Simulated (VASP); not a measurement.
Ag, 1 atom in the cell. The structure is cubic, space group Fm-3m (No. 225). The conventional cell has a = 4.148 Å, b = 4.148 Å, c = 4.148 Å, α = 90.00°, β = 90.00°, γ = 90.00°. Within 3.9 Å of Ag (site symmetry m-3m) lie 12 Ag at 2.93 Å.  This cell differs from its parent crystal: atoms taken out, then relaxed in part.

- Program: VASP 6.6.1
- Task: single point
- Functional: PBE
- Potentials or basis: VASP PAW PBE potentials, release 64 (Ag)
- Cutoff: 500 eV
- k mesh: 14 × 14 × 14
- Occupations: gaussian, width 0.1 eV
- Spin: no spin polarisation
- Dipole correction: no
- Further INCAR settings: ALGO = Normal; EDIFF = 1e-06; NBANDS = 12

Potentials or basis: VASP PAW PBE potentials, release 64 (Ag).

Command:

```console
$ cat potpaw_PBE.64/Ag/POTCAR > POTCAR
$ mpirun -np 1 vasp_std > vasp.out
```

Hardware: 1 thread of Intel Xeon 8259CL, with other jobs on the host.

**Question.** How long does it take, and how much memory?

**Answer.** Wall time 17 s on 1 thread of Intel Xeon 8259CL (shared host), peak memory 0.15 GiB. Counts: scf iterations 11, k points 104.
